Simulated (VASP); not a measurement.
Write the native input for VASP 6.6.1 that does the following.

| Item | Value |
| --- | --- |
| Task | single point |
| Functional | r2SCAN |
| Potentials or basis | VASP PAW PBE potentials, release 64 (Zr_sv, Se, Te) |
| Cutoff | 520 eV |
| k mesh | 12 × 12 × 1 |
| Occupations | fermi-dirac, width 0.02 eV |
| Spin | no spin polarisation |
| Dipole correction | yes |
| Further INCAR settings | ALGO = Normal; EDIFF = 1e-07; NBANDS = 19 |

System: ZrTeSe, a slab with vacuum.

```xyz
3
Lattice="3.8274 0.0000 0.0000 -1.9137 3.3147 0.0000 0.0000 0.0000 31.6293" Properties=species:S:1:pos:R:3 pbc="T T T"
Zr    0.0000    2.2098    9.1307
Se    1.9137    1.1049   10.6860
Te    1.9137    1.1049    7.1833
```

The input as run:

POSCAR

```
ZrTeSe
1.0
    3.8274348673      0.0000000000      0.0000000000
   -1.9137174337      3.3146558264      0.0000000000
    0.0000000000      0.0000000000     31.6293141208
Zr Se Te
1 1 1
Direct
    0.3333333333      0.6666666667      0.2886784339
    0.6666666667      0.3333333333      0.3378524803
    0.6666666667      0.3333333333      0.2271075776
```

INCAR.step1

```
PREC = Accurate
ENCUT = 520
ISMEAR = -1
SIGMA = 0.02
LREAL = False
LASPH = True
NELM = 100
LDIPOL = True
IDIPOL = 3
DIPOL = 0.5 0.5 0.285
NBANDS = 19
GGA = PE
ALGO = Normal
EDIFF = 1E-4
LWAVE = True
LCHARG = False
```

INCAR.step2

```
PREC = Accurate
ENCUT = 520
EDIFF = 1E-7
ISMEAR = -1
SIGMA = 0.02
LREAL = False
LASPH = True
NELM = 100
ALGO = Normal
ISIF = 2
LWAVE = False
LCHARG = False
LDIPOL = True
IDIPOL = 3
DIPOL = 0.5 0.5 0.285
METAGGA = R2SCAN
LMIXTAU = True
NBANDS = 19
ISTART = 1
```

KPOINTS

```
Automatic mesh
0
Gamma
  12 12 1
```

Potentials or basis: VASP PAW PBE potentials, release 64 (Zr_sv, Se, Te).

The run is started by

```bash
$ cat potpaw_PBE.64/Zr_sv/POTCAR potpaw_PBE.64/Se/POTCAR potpaw_PBE.64/Te/POTCAR > POTCAR
$ cp INCAR.step1 INCAR
$ mpirun -np 1 vasp_std > vasp.out
$ cp INCAR.step2 INCAR
$ mpirun -np 1 vasp_std > vasp.out
```

Results of the run:

```
Largest force          : 0.014 eV/Å
Band gap on the k mesh : 0.76 eV (least direct gap 1.12 eV)
```

Caveat: semilocal functionals underestimate gaps, and a narrow one can read as zero; the PAW data sets were made with another functional, which shifts forces and pressure a little; spin-orbit coupling is left out, which moves the levels of the heavy elements.

Run time: 31 min on 1 thread of Intel(R) Xeon(R) Platinum 8259CL CPU @ 2.50GHz (Skylake/Cascade Lake), on a shared host, peak memory 0.62 GiB.
